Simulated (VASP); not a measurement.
# TlBr (Pm-3m) in VASP: settings compared

Aim: see how the results for TlBr move with the level of theory and the settings. Levels: PBE, LDA. Tasks: single point.

Program: VASP 6.6.1. These are calculated values, not measurements. Logs are shortened: lines on timing, memory, paths and dates and some standing lists are left out, and cuts for length are marked.

### 1 The cell of the first run

It takes space group Pm-3m (No. 221, cubic). Conventional cell: a = 3.980 Å, b = 3.980 Å, c = 3.980 Å, α = 90.00°, β = 90.00°, γ = 90.00°. Within 4.5 Å of Tl (site symmetry m-3m) lie 8 Br at 3.45 Å and 6 Tl at 3.98 Å. Br (site symmetry m-3m) has 8 Tl at 3.45 Å and 6 Br at 3.98 Å within 4.5 Å.

### 2 Single point, PBE

Input file INCAR:

```
PREC = Accurate
ENCUT = 500
EDIFF = 1E-6
ISMEAR = -1
SIGMA = 0.02
LREAL = False
LASPH = True
NELM = 120
ALGO = Normal
ISIF = 2
LWAVE = False
LCHARG = True
GGA = PE
LELF = True
LVHAR = True
NBANDS = 17
GGA_COMPAT = False
```

Input file KPOINTS:

```
regular mesh
0
Gamma
  3 3 3
```

Input file POSCAR:

```
TlBr
1.0
    3.9800000000      0.0000000000      0.0000000000
    0.0000000000      3.9800000000      0.0000000000
    0.0000000000      0.0000000000      3.9800000000
Tl Br
1 1
Direct
    0.0000000000      0.0000000000      0.0000000000
    0.5000000000      0.5000000000      0.5000000000
```

Potentials or basis: VASP PAW PBE potentials, release 64 (Tl_d, Br).

Command:

```console
$ cat potpaw_PBE.64/Tl_d/POTCAR potpaw_PBE.64/Br/POTCAR > POTCAR
$ mpirun -np 1 vasp_std > vasp.out
```

OUTCAR:

```text
PREC = Accurate
   ENCUT = 500
   EDIFF = 1E-6
   ISMEAR = -1
   LREAL = False
   LASPH = True
   NELM = 120
   ISIF = 2
   GGA = PE

 ion  position               nearest neighbor table
   1  0.000  0.000  0.000-   2 3.45   2 3.45   2 3.45   2 3.45   2 3.45   2 3.45   2 3.45   2 3.45

   2  0.500  0.500  0.500-   1 3.45   1 3.45   1 3.45   1 3.45   1 3.45   1 3.45   1 3.45   1 3.45

  LATTYP: Found a simple cubic cell.
 ALAT       =     3.9800000000

  Lattice vectors:

 A1 = (   3.9800000000,   0.0000000000,   0.0000000000)
 A2 = (   0.0000000000,   3.9800000000,   0.0000000000)
 A3 = (   0.0000000000,   0.0000000000,   3.9800000000)

Analysis of symmetry for initial positions (statically):
=====================================================================
 Subroutine PRICEL returns:
 Original cell was already a primitive cell.

 Routine SETGRP: Setting up the symmetry group for a
 simple cubic supercell.

 Subroutine GETGRP returns: Found 48 space group operations
 (whereof 48 operations were pure point group operations)
 out of a pool of 48 trial point group operations.

The static configuration has the point symmetry O_h .

Analysis of symmetry for dynamics (positions and initial velocities):
=====================================================================
 Subroutine PRICEL returns:
 Original cell was already a primitive cell.

 Routine SETGRP: Setting up the symmetry group for a
 simple cubic supercell.

 Subroutine GETGRP returns: Found 48 space group operations
 (whereof 48 operations were pure point group operations)
 out of a pool of 48 trial point group operations.

The dynamic configuration has the point symmetry O_h .

 Subroutine INISYM returns: Found 48 space group operations
 (whereof 48 operations are pure point group operations),
 and found     1 'primitive' translations

----------------------------------------------------------------------------------------

                                     Primitive cell

  volume of cell :      63.0448

  direct lattice vectors                    reciprocal lattice vectors
     3.980000000  0.000000000  0.000000000     0.251256281  0.000000000  0.000000000
     0.000000000  3.980000000  0.000000000     0.000000000  0.251256281  0.000000000
     0.000000000  0.000000000  3.980000000     0.000000000  0.000000000  0.251256281

  length of vectors
     3.980000000  3.980000000  3.980000000     0.251256281  0.251256281  0.251256281

  position of ions in fractional coordinates (direct lattice)
     0.000000000  0.000000000  0.000000000
     0.500000000  0.500000000  0.500000000

  ion indices of the primitive-cell ions
   primitive index   ion index
                 1           1
                 2           2

----------------------------------------------------------------------------------------

 KPOINTS: regular mesh

Automatic generation of k-mesh.
 Grid dimensions read from file:
 generate k-points for:    3    3    3

 Generating k-lattice:

  Cartesian coordinates                     Fractional coordinates (reciprocal lattice)
     0.083752094  0.000000000  0.000000000     0.333333333  0.000000000  0.000000000
     0.000000000  0.083752094  0.000000000     0.000000000  0.333333333  0.000000000
     0.000000000  0.000000000  0.083752094     0.000000000  0.000000000  0.333333333

  Length of vectors
     0.083752094  0.083752094  0.083752094

  Shift w.r.t. Gamma in fractional coordinates (k-lattice)
     0.000000000  0.000000000  0.000000000

 Subroutine IBZKPT returns following result:
 ===========================================

 Found      4 irreducible k-points:

 Following reciprocal coordinates:
            Coordinates               Weight
  0.000000  0.000000  0.000000      1.000000
  0.333333  0.000000  0.000000      6.000000
  0.333333  0.333333  0.000000     12.000000
  0.333333  0.333333  0.333333      8.000000
   k-points           NKPTS =      4   k-points in BZ     NKDIM =      4   number of bands    NBANDS=     17
   number of dos      NEDOS =    301   number of ions     NIONS =      2
   total plane-waves  NPLWV =  27000
   dimension x,y,z NGX =    30 NGY =   30 NGZ =   30
   dimension x,y,z NGXF=    60 NGYF=   60 NGZF=   60
   ions per type =               1   1
   NGX,Y,Z   is equivalent  to a cutoff of  12.53, 12.53, 12.53 a.u.
   NGXF,Y,Z  is equivalent  to a cutoff of  25.06, 25.06, 25.06 a.u.
 SYSTEM =  unknown system
   PREC   = accura    normal or accurate (medium, high low for compatibility)
   ISTART =      0    job   : 0-new  1-cont  2-samecut
   ICHARG =      2    charge: 1-file 2-atom 10-const
   ISPIN  =      1    spin polarized calculation?
   LNONCOLLINEAR =      F non collinear calculations
   LSORBIT =      F    spin-orbit coupling
   LASPH  =      T    aspherical Exc in radial PAW
   ENCUT  =  500.0 eV  36.75 Ry    6.06 a.u.   7.26  7.26  7.26*2*pi/ulx,y,z
   NELM   =    120;   NELMIN=  2; NELMDL= -5     # of ELM steps
   EDIFF  = 0.1E-05   stopping-criterion for ELM
   LREAL  =      F    real-space projection
[... 7 lines left out ...]
   TEBEG  =    0.0;   TEEND  =   0.0 temperature during run
   PSTRESS=    0.0 pullay stress
   NELECT =      20.0000    total number of electrons
   NUPDOWN=      -1.0000    fix difference up-down
   EMIN   =  10.00;   EMAX   =-10.00  energy-range for DOS
   EFERMI =   0.00;   METHOD = LEGACY
   ISMEAR =    -1;   SIGMA  =   0.02  broadening in eV -4-tet -1-fermi 0-gaus
   EFERMI_NEDOS =   21; number of points for ismear=-14 and -15
   IALGO  =     38    algorithm
   IMIX   =      4    mixing-type and parameters
     AMIX     =   0.40;   BMIX     =  1.00
     AMIX_MAG =   1.60;   BMIX_MAG =  1.00
  volume/ion in A,a.u.               =      31.52       212.72
  Fermi-wavevector in a.u.,A,eV,Ry     =   1.116525  2.109926 16.961403  1.246628
  Thomas-Fermi vector in A             =   2.253140
   LORBIT       =      0    0 simple, 1 ext, 2 COOP (PROOUT), +10 PAW based schemes
   GGA     = PE    functional components
   LHFCALC =     F    Hartree Fock is set to
   AEXX    =    0.0000 exact exchange contribution
   IVDW    =     0    specifies the selected vdW correction
   LEPSILON=     F    determine dielectric tensor
   LRPA    =     F    only Hartree local field effects (RPA)
 non-spin polarized calculation
  energy-cutoff  :      500.00
  volume of cell :       63.04
 maximum number of plane-waves:      1614
 NGX is ok and might be reduce to    30
   NGX = 15   NGY = 15   NGZ = 15

 number of electron      20.0000005 magnetization

 Free energy of the ion-electron system (eV)
  ---------------------------------------------------
  ext. energy  EPLUGINS =         0.00000000
  ---------------------------------------------------
  free energy    TOTEN  =        -5.52419508 eV

  energy without entropy =       -5.52419508  energy(sigma->0) =       -5.52419508

 E-fermi :   2.2738     XC(G=0):  -8.9697

 val. band max:        1.7918418424   @ k =   0.3333   0.0000   0.0000
 cond. band min:       5.4290986874   @ k =   0.3333   0.0000   0.0000
 fundamental gap:      3.6372568451
 Fermi energy:         2.2738037467

 k-point     1 :       0.0000    0.0000    0.0000
  band No.  band energies     occupation
      1     -11.3491      2.00000
      2      -7.7320      2.00000
      3      -7.7320      2.00000
      4      -7.5555      2.00000
      5      -7.5555      2.00000
      6      -7.5555      2.00000
      7      -2.2698      2.00000
      8       1.0817      2.00000
      9       1.0817      2.00000
     10       1.0817      2.00000
     11       9.4009      0.00000
     12       9.4009      0.00000
     13       9.6089      0.00000
     14       9.6089      0.00000
     15       9.6089      0.00000
     16      13.5428      0.00000
     17      15.8226      0.00000

 k-point     2 :       0.3333    0.0000    0.0000
  band No.  band energies     occupation
      1     -11.1745      2.00000
      2      -7.7243      2.00000
      3      -7.6355      2.00000
      4      -7.6008      2.00000
      5      -7.6008      2.00000
      6      -7.5515      2.00000
      7      -2.9422      2.00000
      8       1.4456      2.00000
      9       1.4456      2.00000
     10       1.7918      2.00000
     11       5.4291      0.00000
     12       8.5053      0.00000
     13       8.5053      0.00000
     14      10.0321      0.00000
     15      13.2384      0.00000
     16      13.6291      0.00000
     17      15.8985      0.00000

 k-point     3 :       0.3333    0.3333    0.0000
  band No.  band energies     occupation
      1     -11.0654      2.00000
      2      -7.6765      2.00000
      3      -7.5925      2.00000
      4      -7.5880      2.00000
      5      -7.5838      2.00000
      6      -7.5661      2.00000
      7      -2.3944      2.00000
      8      -0.1851      2.00000
      9       1.3336      2.00000
     10       1.5932      2.00000
     11       6.0877      0.00000
     12       7.5205      0.00000
     13       9.0110      0.00000
     14      11.1172      0.00000
     15      13.0847      0.00000
     16      13.2758      0.00000
     17      14.7786      0.00000

 k-point     4 :       0.3333    0.3333    0.3333
  band No.  band energies     occupation
      1     -10.9458      2.00000
      2      -7.6508      2.00000
      3      -7.6508      2.00000
      4      -7.5891      2.00000
      5      -7.5609      2.00000
      6      -7.5609      2.00000
      7      -1.7031      2.00000
      8       0.4309      2.00000
      9       0.4309      2.00000
     10       0.9835      2.00000
     11       5.7069      0.00000
     12       5.7069      0.00000
     13       7.1132      0.00000
     14      12.6182      0.00000
     15      13.4546      0.00000
     16      13.4546      0.00000
     17      17.3641      0.00000

------------------------ aborting loop because EDIFF is reached ----------------------------------------

  FORCE on cell =-STRESS in cart. coord.  units (eV):
  Direction    XX          YY          ZZ          XY          YZ          ZX
  --------------------------------------------------------------------------------------
  -------------------------------------------------------------------------------------
  Total        0.4220757      0.4220757      0.4220757      0.0000000      0.0000000      0.0000000
  in kB       10.7263448     10.7263448     10.7263448      0.0000000      0.0000000      0.0000000
  external PRESSURE =      10.7263448 kB  Pullay stress =       0.0000000 kB

 VOLUME and BASIS-vectors are now :
 -----------------------------------------------------------------------------
  energy-cutoff  :      500.00
  volume of cell :       63.04
      direct lattice vectors                 reciprocal lattice vectors
     3.980000000  0.000000000  0.000000000     0.251256281  0.000000000  0.000000000
     0.000000000  3.980000000  0.000000000     0.000000000  0.251256281  0.000000000
     0.000000000  0.000000000  3.980000000     0.000000000  0.000000000  0.251256281

 POSITION                                       TOTAL-FORCE (eV/Angst)
 -----------------------------------------------------------------------------------
      0.00000      0.00000      0.00000         0.000000      0.000000      0.000000
      1.99000      1.99000      1.99000         0.000000      0.000000      0.000000
 -----------------------------------------------------------------------------------
    total drift:                                0.000000     -0.000000     -0.000000

  FREE ENERGIE OF THE ION-ELECTRON SYSTEM (eV)
  ---------------------------------------------------
  free  energy   TOTEN  =        -5.5241950818 eV

  energy  without entropy=       -5.5241950817  energy(sigma->0) =       -5.52419508
```

It took 11 s on 1 thread of Intel Xeon 8259CL, shared host; peak memory 0.16 GiB.

What came out:

| Quantity | Value |
| --- | --- |
| Free energy | -5.5242 eV |
| Pressure | 1.1 GPa |
| Band gap on the k mesh | 3.64 eV |

Levels at points of the mesh, in eV from the valence-band top:
| k point | band 6 | band 7 | band 8 | band 9 | band 10 | band 11 | band 12 | band 13 | band 14 | band 15 |
| --- | --- | --- | --- | --- | --- | --- | --- | --- | --- | --- |
| (0.00, 0.00, 0.00) | -9.35 | -4.06 | -0.71 | -0.71 | -0.71 | 7.61 | 7.61 | 7.82 | 7.82 | 7.82 |

Caveat: the k points lie up to 0.53 Å⁻¹ apart; spin-orbit coupling is left out, which moves the levels of the heavy elements; an odd mesh through Γ misses points on the zone boundary, where band edges can lie.

### 3 Single point, LDA

This run uses another cell than the first one, of 28.32 Å³/atom.

Input file INCAR:

```
SYSTEM = TlBr
ALGO     = Normal         ! electronic algorithm
EDIFF    = 1E-6           ! SCF threshold, eV
ENCUT    = 500            ! plane-wave cutoff, eV
GGA      = CA             ! functional
GGA_COMPAT= .False.      
ISIF     = 2              ! what is computed and relaxed
ISMEAR   = -1             ! smearing method
LASPH    = .True.         ! aspherical terms in the spheres
LCHARG   = .False.        ! write CHGCAR
LREAL    = .False.        ! projectors in reciprocal space
LWAVE    = .False.        ! write WAVECAR
NBANDS   = 17             ! bands
NELM     = 120            ! most SCF steps
PREC     = Accurate       ! precision mode
SIGMA    = 0.05           ! smearing width, eV
```

Input file KPOINTS:

```
k-points
0
Gamma
  7 7 7
  0 0 0
```

Input file POSCAR:

```
TlBr
1.0
    3.8405285406      0.0000000000      0.0000000000
    0.0000000000      3.8405285406      0.0000000000
    0.0000000000      0.0000000000      3.8405285406
Tl Br
1 1
Direct
    0.0000000000      0.0000000000      0.0000000000
    0.5000000000      0.5000000000      0.5000000000
```

Potentials or basis: VASP PAW LDA potentials, release 64 (Tl_d, Br).

Command:

```console
$ cat potpaw_LDA.64/Tl_d/POTCAR potpaw_LDA.64/Br/POTCAR > POTCAR
$ mpirun -np 1 vasp_std > vasp.out
```

OUTCAR:

```text
SYSTEM = TlBr
   EDIFF = 1E-6
   ENCUT = 500
   GGA = CA
   ISIF = 2
   ISMEAR = -1
   LASPH = .True.
   LREAL = .False.
   NELM = 120
   PREC = Accurate

 ion  position               nearest neighbor table
   1  0.000  0.000  0.000-   2 3.33   2 3.33   2 3.33   2 3.33   2 3.33   2 3.33   2 3.33   2 3.33

   2  0.500  0.500  0.500-   1 3.33   1 3.33   1 3.33   1 3.33   1 3.33   1 3.33   1 3.33   1 3.33

  LATTYP: Found a simple cubic cell.
 ALAT       =     3.8405285406

  Lattice vectors:

 A1 = (   3.8405285406,   0.0000000000,   0.0000000000)
 A2 = (   0.0000000000,   3.8405285406,   0.0000000000)
 A3 = (   0.0000000000,   0.0000000000,   3.8405285406)

Analysis of symmetry for initial positions (statically):
=====================================================================
 Subroutine PRICEL returns:
 Original cell was already a primitive cell.

 Routine SETGRP: Setting up the symmetry group for a
 simple cubic supercell.

 Subroutine GETGRP returns: Found 48 space group operations
 (whereof 48 operations were pure point group operations)
 out of a pool of 48 trial point group operations.

The static configuration has the point symmetry O_h .

Analysis of symmetry for dynamics (positions and initial velocities):
=====================================================================
 Subroutine PRICEL returns:
 Original cell was already a primitive cell.

 Routine SETGRP: Setting up the symmetry group for a
 simple cubic supercell.

 Subroutine GETGRP returns: Found 48 space group operations
 (whereof 48 operations were pure point group operations)
 out of a pool of 48 trial point group operations.

The dynamic configuration has the point symmetry O_h .

 Subroutine INISYM returns: Found 48 space group operations
 (whereof 48 operations are pure point group operations),
 and found     1 'primitive' translations

----------------------------------------------------------------------------------------

                                     Primitive cell
[... 103 lines left out ...]
   IALGO  =     38    algorithm
   IMIX   =      4    mixing-type and parameters
     AMIX     =   0.40;   BMIX     =  1.00
     AMIX_MAG =   1.60;   BMIX_MAG =  1.00
  volume/ion in A,a.u.               =      28.32       191.13
  Fermi-wavevector in a.u.,A,eV,Ry     =   1.157072  2.186550 18.215702  1.338816
  Thomas-Fermi vector in A             =   2.293687
   LORBIT       =      0    0 simple, 1 ext, 2 COOP (PROOUT), +10 PAW based schemes
   GGA     = CA    functional components
   LHFCALC =     F    Hartree Fock is set to
   AEXX    =    0.0000 exact exchange contribution
   IVDW    =     0    specifies the selected vdW correction
   LEPSILON=     F    determine dielectric tensor
   LRPA    =     F    only Hartree local field effects (RPA)
 non-spin polarized calculation
  energy-cutoff  :      500.00
  volume of cell :       56.65
 maximum number of plane-waves:      1449
   NGX = 15   NGY = 15   NGZ = 15

 number of electron      19.9999993 magnetization

 Free energy of the ion-electron system (eV)
  ---------------------------------------------------
  ext. energy  EPLUGINS =         0.00000000
  ---------------------------------------------------
  free energy    TOTEN  =        -6.55718282 eV

  energy without entropy =       -6.55718282  energy(sigma->0) =       -6.55718282

 E-fermi :   4.2008     XC(G=0):  -9.8776

 val. band max:        3.2141415965   @ k =   0.4286   0.0000   0.0000
 cond. band min:       5.2036471743   @ k =   0.4286   0.0000   0.0000
 fundamental gap:      1.9895055778
 Fermi energy:         4.2007749500

 k-point     1 :       0.0000    0.0000    0.0000
  band No.  band energies     occupation
      1     -10.9802      2.00000
      2      -6.9007      2.00000
      3      -6.9007      2.00000
      4      -6.6560      2.00000
      5      -6.6560      2.00000
      6      -6.6560      2.00000
[... 377 lines left out ...]
      4      -6.8213      2.00000
      5      -6.5845      2.00000
      6      -6.5845      2.00000
[... 9 lines left out ...]
     16      16.1463      0.00000
     17      20.4772      0.00000

------------------------ aborting loop because EDIFF is reached ----------------------------------------

  FORCE on cell =-STRESS in cart. coord.  units (eV):
  Direction    XX          YY          ZZ          XY          YZ          ZX
  --------------------------------------------------------------------------------------
  -------------------------------------------------------------------------------------
  Total        0.0056021      0.0056021      0.0056021      0.0000000     -0.0000000      0.0000000
  in kB        0.1584487      0.1584487      0.1584487      0.0000000     -0.0000000      0.0000000
  external PRESSURE =       0.1584487 kB  Pullay stress =       0.0000000 kB

 VOLUME and BASIS-vectors are now :
 -----------------------------------------------------------------------------
  energy-cutoff  :      500.00
  volume of cell :       56.65
      direct lattice vectors                 reciprocal lattice vectors
     3.840528541  0.000000000  0.000000000     0.260380828  0.000000000  0.000000000
     0.000000000  3.840528541  0.000000000     0.000000000  0.260380828  0.000000000
     0.000000000  0.000000000  3.840528541     0.000000000  0.000000000  0.260380828

 POSITION                                       TOTAL-FORCE (eV/Angst)
 -----------------------------------------------------------------------------------
      0.00000      0.00000      0.00000         0.000000      0.000000      0.000000
      1.92026      1.92026      1.92026         0.000000      0.000000      0.000000
 -----------------------------------------------------------------------------------
    total drift:                               -0.000000      0.000000      0.000000

  FREE ENERGIE OF THE ION-ELECTRON SYSTEM (eV)
  ---------------------------------------------------
  free  energy   TOTEN  =        -6.5571828209 eV

  energy  without entropy=       -6.5571828205  energy(sigma->0) =       -6.55718282
```

Run time: 26 s. Hardware: 1 thread of Intel Xeon 8259CL, shared host; peak memory 0.15 GiB.

What came out:

* Free energy: -6.5572 eV
* Pressure: 0.0 GPa
* Band gap on the k mesh: 1.99 eV

Caveat: spin-orbit coupling is left out, which moves the levels of the heavy elements; an odd mesh through Γ misses points on the zone boundary, where band edges can lie.
